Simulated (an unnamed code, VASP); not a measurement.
One calculation of Cu2O, two programs

```
Cu O
1.0
     4.24592    0.00000    0.00000
     0.00000    4.24592    0.00000
     0.00000    0.00000    4.24592
Cu O
4 2
Cartesian
  1.0615 1.0615 3.1844
  3.1844 1.0615 1.0615
  1.0615 3.1844 1.0615
  3.1844 3.1844 3.1844
  2.1230 2.1230 2.1230
  0.0000 0.0000 0.0000
```

Alike in both runs: functional r2SCAN; k mesh 6 × 6 × 6; occupations gaussian, width 0.02 eV; no spin polarisation.

The unnamed code relaxed the structure, and its values are those at the end. VASP's run is a single point on that final structure, the one shown.

```csv
,VASP,unnamed code
version,VASP 6.6.1,unnamed code
potentials or method,"VASP PAW PBE potentials, release 64 (Cu, O)","scalar-relativistic, plane waves, PAW"
plane-wave cutoff (eV),660,500
valence electrons in the cell,56,88
```

|  | VASP | unnamed code | unnamed code less VASP |
| --- | --- | --- | --- |
| gap on the k mesh at the Fermi level (eV) | 0.79 | 0.79 | +0.005 |
| least direct gap on the mesh (eV) | 0.79 | 0.79 | +0.005 |
| pressure (GPa) | 0.8 | 0.0 | -0.81 |

VASP's potentials were made for PBE, not for r2SCAN. VASP's potentials hold 56 valence electrons a cell and the unnamed code's 88, so a difference there can come from the potentials and not from the codes.

Run times:

|  | unnamed code | VASP |
| --- | --- | --- |
| wall time | 19 s | not given |
| run on | 4 threads | 1 core |
| processor | Intel Xeon Platinum 8259CL (Skylake/Cascade Lake) | Intel Xeon Platinum 8375C (Ice Lake) |
| launch command | `dft run input.yaml --threads 4 --pin off --max-ram 6144MiB --backend cpu --events-out ev --progress --plain --runs-dir out` | `mpirun -np 1 vasp_std > vasp.out` |

Each run was timed once on a host shared with other jobs, which can slow it. The unnamed code's time covers its whole relaxation, of 4 steps. The unnamed code was a development build.
